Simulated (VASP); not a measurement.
Input of a VASP 6.6.1 run:

The input POSCAR:

```
MoS2
1.0
    3.1615798804      0.0000000000      0.0000000000
   -1.5807894504      2.7380078265      0.0000000000
    0.0000000000      0.0000000000      6.1836108624
Mo S
1 2
Direct
    0.0000000000      0.0000000000      0.5000000000
    0.3333333333      0.6666666667      0.2553190000
    0.6666666667      0.3333333333      0.7446810000
```

The input INCAR.step1:

```
SYSTEM = MoS2
PREC = Accurate
ENCUT = 550
ISMEAR = -1
SIGMA = 0.15
LREAL = .FALSE.
LASPH = .TRUE.
NELM = 120
NBANDS = 20
GGA = PE
ALGO = Normal
EDIFF = 1E-5
LWAVE = .TRUE.
LCHARG = .FALSE.
GGA_COMPAT = .FALSE.
```

INCAR.step2

```
SYSTEM = MoS2
PREC = Accurate
ENCUT = 550
EDIFF = 1E-6
ISMEAR = -1
SIGMA = 0.15
LREAL = .FALSE.
LASPH = .TRUE.
NELM = 120
ALGO = Normal
ISIF = 2
LWAVE = .FALSE.
LCHARG = .FALSE.
METAGGA = R2SCAN
LMIXTAU = .TRUE.
NBANDS = 20
ISTART = 1
GGA_COMPAT = .FALSE.
```

The input KPOINTS:

```
regular mesh
0
G
  8 8 4
  0 0 0
```

Potentials or basis: VASP PAW PBE potentials, release 64 (Mo_sv, S).

Command:

```sh
$ cat potpaw_PBE.64/Mo_sv/POTCAR potpaw_PBE.64/S/POTCAR > POTCAR
$ cp INCAR.step1 INCAR
$ mpirun -np 1 vasp_std > vasp.out
$ cp INCAR.step2 INCAR
$ mpirun -np 1 vasp_std > vasp.out
```

Q: Estimate the largest force.

A: 1.169 eV/Å.

Q: What does it give for the pressure?

A: 10.0 GPa.

Q: Estimate the band gap on the k mesh.

A: Zero (bands 13 and 14 overlap by 0.67 eV).

Forces on the atoms (eV/Å):
```
Mo   0.000  0.000  0.000
S    0.000  0.000 -1.169
S    0.000  0.000  1.169
```

Caveat: the cell stands under pressure; the PAW data sets were made with another functional, which shifts forces and pressure a little.

Run time: the r2SCAN single point behind this (3 atoms in its input) took 2.3 min on one MPI rank of Intel Xeon (Emerald Rapids). The host was shared with other jobs.
